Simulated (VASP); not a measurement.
Here is a VASP 6.6.1 calculation.

The input INCAR:

```
SYSTEM = B
ALGO = Normal
DIPOL = 0.5 0.5 0.500
EDIFF = 1E-7
EDIFFG = -0.01
ENCUT = 500
GGA = PE
GGA_COMPAT = .FALSE.
IBRION = 2
IDIPOL = 3
ISIF = 3
ISMEAR = -1
LASPH = .TRUE.
LCHARG = .FALSE.
LDIPOL = .TRUE.
LREAL = .FALSE.
LWAVE = .FALSE.
NELM = 120
NELMDL = -8
NELMIN = 4
NSW = 80
PREC = Accurate
SIGMA = 0.05
```

File KPOINTS:

```
k-points
0
G
  15 15 1
  0 0 0
```

File POSCAR:

```
B
1.0
    2.7934515424      0.0000000000      0.0000000000
   -1.3967257712      2.4192000000      0.0000000000
    0.0000000000      0.0000000000     22.0000000000
B
2
Direct
    0.3333333333      0.6666666667      0.5000000000
    0.6666666667      0.3333333333      0.5000000000
```

Potentials or basis: VASP PAW PBE potentials, release 64 (B).

Launch:

```console
$ cat potpaw_PBE.64/B/POTCAR > POTCAR
$ mpirun -np 1 vasp_std > vasp.out
```

Problem. Predict the band gap on the k mesh.

Solution. Zero (bands 3 and 4 overlap by 2.52 eV).

Problem. Predict the relaxed cell.

Solution. a = 2.918 Å, b = 2.918 Å, c = 21.998 Å, α = 90.00°, β = 90.00°, γ = 120.00°.

Problem. Estimate the space group after relaxing (to 0.1 Å).

Solution. P6/mmm (No. 191).

Final structure:
```
CELL_PARAMETERS angstrom
2.91791 0.00000 0.00000
-1.45896 2.52699 0.00000
0.00000 0.00000 21.99809
ATOMIC_POSITIONS crystal
B 0.33333 0.66667 0.50000
B 0.66667 0.33333 0.50000
```

Caveat: the relaxation moved the vacuum too, so the length across it says nothing of the material.

Timing: the PBE cell relaxation behind this (2 atoms in its input) needed 2.3 min (wall time) on one MPI rank of Intel Xeon 8481C. The host was shared, so the time is rough.
